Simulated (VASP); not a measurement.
# TiCo3 (Im-3m) in VASP: single point with PBE

Aim: the single point of TiCo3 with PBE.

Program: VASP 6.6.1. These are calculated values, not measurements. Logs are shortened: lines on timing, memory, paths and dates and some standing lists are left out, and cuts for length are marked.

### 1 The cell of the first run

The structure is cubic, space group Im-3m (No. 229). Conventional cell: a = 4.608 Å, b = 4.608 Å, c = 4.608 Å, α = 90.00°, β = 90.00°, γ = 90.00°. Ti (site symmetry m-3m) has 6 Co at 2.30 Å within 3.0 Å. Co (site symmetry 4/mmm) has 2 Ti at 2.30 Å and 4 Co at 2.30 Å within 3.0 Å.

The cell was built from a structure type or drawn by symmetry, and may not be a known phase.

### 2 Single point, PBE, collinear spin, ferromagnetic start

Input file INCAR:

```
PREC = Accurate
ENCUT = 520
EDIFF = 1E-6
ISMEAR = 0
SIGMA = 0.1
LREAL = False
LASPH = True
NELM = 150
ALGO = Normal
ISIF = 2
LWAVE = False
LCHARG = True
ISPIN = 2
MAGMOM = 0 3 3 3
LORBIT = 11
LMAXMIX = 4
GGA = PE
LELF = True
LVHAR = True
NBANDS = 32
```

Input file KPOINTS:

```
Automatic mesh
0
Gamma
  6 6 6
```

Input file POSCAR:

```
TiCo3
1.0
   -2.3041895300      2.3041895300      2.3041895300
    2.3041895300     -2.3041895300      2.3041895300
    2.3041895300      2.3041895300     -2.3041895300
Ti Co
1 3
Direct
    0.0000000000      0.0000000000      0.0000000000
    0.0000000000      0.5000000000      0.5000000000
    0.5000000000      0.0000000000      0.5000000000
    0.5000000000      0.5000000000      0.0000000000
```

Potentials or basis: VASP PAW PBE potentials, release 64 (Ti_sv, Co).

On the command line:

```sh
$ cat potpaw_PBE.64/Ti_sv/POTCAR potpaw_PBE.64/Co/POTCAR > POTCAR
$ mpirun -np 1 vasp_std > vasp.out
```

OUTCAR:

```text
PREC = Accurate
   ENCUT = 520
   EDIFF = 1E-6
   ISMEAR = 0
   LREAL = False
   LASPH = True
   NELM = 150
   ISIF = 2
   ISPIN = 2
   LORBIT = 11
   GGA = PE

 ion  position               nearest neighbor table
   1  0.000  0.000  0.000-   2 2.30   3 2.30   4 2.30   2 2.30   3 2.30   4 2.30
   2  0.000  0.500  0.500-   1 2.30   3 2.30   4 2.30   1 2.30   4 2.30   3 2.30
   3  0.500  0.000  0.500-   1 2.30   2 2.30   4 2.30   4 2.30   1 2.30   2 2.30
   4  0.500  0.500  0.000-   1 2.30   2 2.30   3 2.30   3 2.30   2 2.30   1 2.30

  LATTYP: Found a body centered cubic cell.
 ALAT       =     4.6083790600

  Lattice vectors:

 A1 = (  -2.3041895300,   2.3041895300,   2.3041895300)
 A2 = (   2.3041895300,  -2.3041895300,   2.3041895300)
 A3 = (   2.3041895300,   2.3041895300,  -2.3041895300)

Analysis of symmetry for initial positions (statically):
=====================================================================
 Subroutine PRICEL returns:
 Original cell was already a primitive cell.

 Routine SETGRP: Setting up the symmetry group for a
 body centered cubic supercell.

 Subroutine GETGRP returns: Found 48 space group operations
 (whereof 48 operations were pure point group operations)
 out of a pool of 48 trial point group operations.

The static configuration has the point symmetry O_h .

Analysis of symmetry for dynamics (positions and initial velocities):
=====================================================================
 Subroutine PRICEL returns:
 Original cell was already a primitive cell.

 Routine SETGRP: Setting up the symmetry group for a
 body centered cubic supercell.

 Subroutine GETGRP returns: Found 48 space group operations
 (whereof 48 operations were pure point group operations)
 out of a pool of 48 trial point group operations.

The dynamic configuration has the point symmetry O_h .

Analysis of structural, dynamic, and magnetic symmetry:
=====================================================================
 Subroutine PRICEL returns:
 Original cell was already a primitive cell.

 Routine SETGRP: Setting up the symmetry group for a
 body centered cubic supercell.

 Subroutine GETGRP returns: Found 48 space group operations
 (whereof 48 operations were pure point group operations)
 out of a pool of 48 trial point group operations.

The overall configuration has the point symmetry O_h .

 Subroutine INISYM returns: Found 48 space group operations
 (whereof 48 operations are pure point group operations),
 and found     1 'primitive' translations

----------------------------------------------------------------------------------------

                                     Primitive cell

  volume of cell :      48.9344

  direct lattice vectors                    reciprocal lattice vectors
    -2.304189530  2.304189530  2.304189530     0.000000000  0.216996039  0.216996039
     2.304189530 -2.304189530  2.304189530     0.216996039  0.000000000  0.216996039
     2.304189530  2.304189530 -2.304189530     0.216996039  0.216996039  0.000000000

  length of vectors
     3.990973336  3.990973336  3.990973336     0.306878741  0.306878741  0.306878741

  position of ions in fractional coordinates (direct lattice)
     0.000000000  0.000000000  0.000000000
     0.000000000  0.500000000  0.500000000
     0.500000000  0.000000000  0.500000000
     0.500000000  0.500000000  0.000000000

  ion indices of the primitive-cell ions
   primitive index   ion index
                 1           1
                 2           2
                 3           3
                 4           4

----------------------------------------------------------------------------------------

 KPOINTS: Automatic mesh

Automatic generation of k-mesh.
 Grid dimensions read from file:
 generate k-points for:    6    6    6

 Generating k-lattice:

  Cartesian coordinates                     Fractional coordinates (reciprocal lattice)
     0.000000000  0.036166006  0.036166006     0.166666667  0.000000000  0.000000000
     0.036166006  0.000000000  0.036166006     0.000000000  0.166666667  0.000000000
     0.036166006  0.036166006  0.000000000     0.000000000  0.000000000  0.166666667

  Length of vectors
     0.051146457  0.051146457  0.051146457

  Shift w.r.t. Gamma in fractional coordinates (k-lattice)
     0.000000000  0.000000000  0.000000000

 Subroutine IBZKPT returns following result:
 ===========================================

 Found     16 irreducible k-points:

 Following reciprocal coordinates:
            Coordinates               Weight
  0.000000  0.000000  0.000000      1.000000
  0.166667  0.000000  0.000000     12.000000
  0.333333  0.000000  0.000000     12.000000
  0.500000  0.000000  0.000000      6.000000
  0.166667  0.166667  0.000000     24.000000
  0.333333  0.166667  0.000000     48.000000
[... 8 lines left out ...]
  0.500000  0.500000  0.333333     12.000000
  0.500000  0.500000  0.500000      1.000000
   k-points           NKPTS =     16   k-points in BZ     NKDIM =     16   number of bands    NBANDS=     32
   number of dos      NEDOS =    301   number of ions     NIONS =      4
   total plane-waves  NPLWV =  27000
   dimension x,y,z NGX =    30 NGY =   30 NGZ =   30
   dimension x,y,z NGXF=    60 NGYF=   60 NGZF=   60
   ions per type =               1   3
   NGX,Y,Z   is equivalent  to a cutoff of  12.50, 12.50, 12.50 a.u.
   NGXF,Y,Z  is equivalent  to a cutoff of  24.99, 24.99, 24.99 a.u.
 SYSTEM =  unknown system
   PREC   = accura    normal or accurate (medium, high low for compatibility)
   ISTART =      0    job   : 0-new  1-cont  2-samecut
   ICHARG =      2    charge: 1-file 2-atom 10-const
   ISPIN  =      2    spin polarized calculation?
   LNONCOLLINEAR =      F non collinear calculations
   LSORBIT =      F    spin-orbit coupling
   LASPH  =      T    aspherical Exc in radial PAW
   ENCUT  =  520.0 eV  38.22 Ry    6.18 a.u.   7.42  7.42  7.42*2*pi/ulx,y,z
   NELM   =    150;   NELMIN=  2; NELMDL= -5     # of ELM steps
   EDIFF  = 0.1E-05   stopping-criterion for ELM
   LREAL  =      F    real-space projection
   EDIFFG = 0.1E-04   stopping-criterion for IOM
   NSW    =      0    number of steps for IOM
   IBRION =     -1    ionic relax: 0-MD 1-quasi-New 2-CG
   NFREE  =      0    steps in history (QN), initial steepest desc. (CG)
   ISIF   =      2    stress and relaxation
   ISYM   =      2    0-nonsym 1-usesym 2-fastsym
   POTIM  = 0.5000    time-step for ionic-motion
   TEBEG  =    0.0;   TEEND  =   0.0 temperature during run
   PSTRESS=    0.0 pullay stress
   NELECT =      39.0000    total number of electrons
   NUPDOWN=      -1.0000    fix difference up-down
   EMIN   =  10.00;   EMAX   =-10.00  energy-range for DOS
   EFERMI =   0.00;   METHOD = LEGACY
   ISMEAR =     0;   SIGMA  =   0.10  broadening in eV -4-tet -1-fermi 0-gaus
   EFERMI_NEDOS =   21; number of points for ismear=-14 and -15
   IALGO  =     38    algorithm
   IMIX   =      4    mixing-type and parameters
     AMIX     =   0.40;   BMIX     =  1.00
     AMIX_MAG =   1.60;   BMIX_MAG =  1.00
  volume/ion in A,a.u.               =      12.23        82.56
  Fermi-wavevector in a.u.,A,eV,Ry     =   1.517836  2.868294 31.345456  2.303826
  Thomas-Fermi vector in A             =   2.627038
   LORBIT       =     11    0 simple, 1 ext, 2 COOP (PROOUT), +10 PAW based schemes
   GGA     = PE    functional components
   LHFCALC =     F    Hartree Fock is set to
   AEXX    =    0.0000 exact exchange contribution
   IVDW    =     0    specifies the selected vdW correction
   LEPSILON=     F    determine dielectric tensor
   LRPA    =     F    only Hartree local field effects (RPA)
 spin polarized calculation
 Gauss-broadening in eV      SIGMA  =   0.10
  energy-cutoff  :      520.00
  volume of cell :       48.93
 maximum number of plane-waves:      1334
 NGX is ok and might be reduce to    30
   NGX = 15   NGY = 15   NGZ = 15

 number of electron      39.0000040 magnetization       2.2469137

 Free energy of the ion-electron system (eV)
  ---------------------------------------------------
  ext. energy  EPLUGINS =         0.00000000
  ---------------------------------------------------
  free energy    TOTEN  =       -27.19093743 eV

  energy without entropy =      -27.16955886  energy(sigma->0) =      -27.18024815

 E-fermi :   9.9068     XC(G=0): -12.7718

 val. band max:        9.8659155784   @ k =   0.5000   0.5000   0.3333
 cond. band min:       9.9339870138   @ k =   0.1667   0.1667   0.0000
 fundamental gap:      0.0680714354
 Fermi energy:         9.9068494066

 spin component 1

 k-point     1 :       0.0000    0.0000    0.0000
  band No.  band energies     occupation
      1     -46.9796      1.00000
      2     -23.2726      1.00000
      3     -23.2726      1.00000
      4     -23.2726      1.00000
      5       1.8724      1.00000
      6       4.9587      1.00000
[... 533 lines left out ...]
     30      16.6092      0.00000
     31      22.0566      0.00000
 Fermi energy:         9.9068494066

 spin component 2

 k-point     1 :       0.0000    0.0000    0.0000
  band No.  band energies     occupation
      1     -47.2675      1.00000
      2     -23.5633      1.00000
      3     -23.5633      1.00000
      4     -23.5633      1.00000
      5       1.8605      1.00000
      6       5.4802      1.00000
[... 533 lines left out ...]
     30      16.6560      0.00000
     31      21.8655      0.00000
 [bands above 31 left out]

------------------------ aborting loop because EDIFF is reached ----------------------------------------

  FORCE on cell =-STRESS in cart. coord.  units (eV):
  Direction    XX          YY          ZZ          XY          YZ          ZX
  --------------------------------------------------------------------------------------
  -------------------------------------------------------------------------------------
  Total        3.2454665      3.2454665      3.2454665      0.0000000      0.0000000     -0.0000000
  in kB      106.2608100    106.2608100    106.2608100      0.0000000      0.0000000     -0.0000000
  external PRESSURE =     106.2608100 kB  Pullay stress =       0.0000000 kB

 VOLUME and BASIS-vectors are now :
 -----------------------------------------------------------------------------
  energy-cutoff  :      520.00
  volume of cell :       48.93
      direct lattice vectors                 reciprocal lattice vectors
    -2.304189530  2.304189530  2.304189530     0.000000000  0.216996039  0.216996039
     2.304189530 -2.304189530  2.304189530     0.216996039  0.000000000  0.216996039
     2.304189530  2.304189530 -2.304189530     0.216996039  0.216996039  0.000000000

 POSITION                                       TOTAL-FORCE (eV/Angst)
 -----------------------------------------------------------------------------------
      0.00000      0.00000      0.00000         0.000000     -0.000000     -0.000000
      2.30419      0.00000      0.00000         0.000000     -0.000000     -0.000000
      0.00000      2.30419      0.00000        -0.000000     -0.000000     -0.000000
      0.00000      0.00000      2.30419        -0.000000      0.000000      0.000000
 -----------------------------------------------------------------------------------
    total drift:                                0.000000     -0.000000      0.000000

  FREE ENERGIE OF THE ION-ELECTRON SYSTEM (eV)
  ---------------------------------------------------
  free  energy   TOTEN  =       -27.1909374282 eV

  energy  without entropy=      -27.1695588631  energy(sigma->0) =      -27.18024815

 total charge

# of ion       s       p       d       tot
------------------------------------------
    1        2.246   6.159   2.084  10.488
    2        0.555   0.434   7.430   8.419
    3        0.555   0.434   7.430   8.419
    4        0.555   0.434   7.430   8.419
--------------------------------------------------
tot          3.911   7.459  24.374  35.744

 magnetization (x)

# of ion       s       p       d       tot
------------------------------------------
    1       -0.014  -0.015  -0.300  -0.329
    2        0.006  -0.016   0.894   0.884
    3        0.006  -0.016   0.894   0.884
    4        0.006  -0.016   0.894   0.884
--------------------------------------------------
tot          0.004  -0.064   2.382   2.323
```

Run time: 61 s. Hardware: 1 thread of AMD EPYC 7R43 (Zen 3), shared host; peak memory 0.17 GiB.

Results:

```
Free energy                                           : -27.1909 eV
Pressure                                              : 10.6 GPa
Net moment                                            : 2.25 μB per cell
Site moments                                          : Ti -0.33; Co +0.88 μB
Valence electrons inside the program's atomic spheres : Ti 10.49; Co 8.42
```

Levels at points of the mesh, in eV from the Fermi level:
Spin up:
| k point | band 19 | band 20 | band 21 | band 22 | band 23 | band 24 |
| --- | --- | --- | --- | --- | --- | --- |
| (0.00, 0.00, 0.00) | -0.89 | 0.79 | 2.28 | 2.28 | 2.28 | 3.15 |
| (0.50, 0.00, 0.00) | -0.99 | -0.89 | -0.79 | 0.50 | 1.02 | 1.05 |
| (0.50, 0.50, 0.50) | -1.01 | -1.00 | -1.00 | -1.00 | 1.80 | 1.80 |
Spin down:
```
           k point  band 15  band 16  band 17  band 18  band 19  band 20  band 21  band 22
(0.00, 0.00, 0.00)    -0.32    -0.32     0.40     0.40     0.40     1.48     2.43     2.43
(0.50, 0.00, 0.00)    -1.39    -1.16    -1.07    -0.42    -0.08     0.22     0.24     0.35
(0.50, 0.50, 0.50)    -1.07    -1.07    -0.61    -0.61    -0.61     0.20     0.20     0.20
```

Caveat: the cell stands under pressure.
